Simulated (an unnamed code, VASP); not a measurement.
**Si16Au in VASP and in the unnamed code**

```
Si Au
1.0
     0.00000    5.43000    5.43000
     5.43000    0.00000    5.43000
     5.43000    5.43000    0.00000
Si Au
16 1
Cartesian
  -0.1036 0.1012 -0.1312
  1.4602 1.4874 1.2551
  2.9052 2.5222 -0.1898
  3.9398 3.9671 1.2553
  2.8466 0.1012 2.8190
  3.8811 1.5460 4.2642
  5.3261 2.5807 2.8193
  6.8901 3.9671 4.2055
  0.0680 2.7312 2.6475
  1.2883 4.1385 4.0547
  2.6955 5.3592 2.6476
  4.2482 6.6088 3.8973
  2.5379 2.8889 5.6075
  4.0908 4.1385 6.8571
  5.4979 5.3591 5.4499
  6.7181 6.7663 6.8573
  6.1083 4.7489 2.0371
```

Alike in both runs: functional LDA; k mesh 2 × 2 × 2; occupations gaussian, width 0.02 eV; collinear spin.

The unnamed code relaxed the structure, and its values are those at the end. VASP's run is a single point on that final structure, the one shown.

```csv
,VASP,unnamed code
version,VASP 6.6.1,unnamed code
potentials or method,"VASP PAW LDA potentials, release 64 (Si, Au)","scalar-relativistic, plane waves, PAW"
plane-wave cutoff (eV),520,420
valence electrons in the cell,75,83
```

```csv
,VASP,unnamed code,unnamed code less VASP
rms of the force components (eV/Å),0.006,0.002,-0.0036
net moment per atom (μB),0.00,0.00,0.000
```

The unnamed code warns that its potentials were made for another functional, while VASP's fit it. LDA's correlation is that of Perdew and Zunger in VASP and of Perdew and Wang (1992) in the unnamed code. VASP's potentials hold 75 valence electrons a cell and the unnamed code's 83, so a difference there can come from the potentials and not from the codes. The unnamed code's warnings: seeded moment not kept.

The k mesh is coarse, so the values compare programs but aren't converged. Spin-orbit coupling is off throughout.

Cost of the runs:

- unnamed code: 45 s of wall time on 2 threads of an Arm Neoverse V1, started by `dft run input.yaml --threads 2 --pin off --max-ram 5120MiB --backend cpu --events-out ev --progress --plain --runs-dir out`.

Each run was timed once on a host shared with other jobs, which can slow it. The unnamed code's time covers its whole relaxation, of 5 steps. The unnamed code was a development build. These times show the scale of the cost.
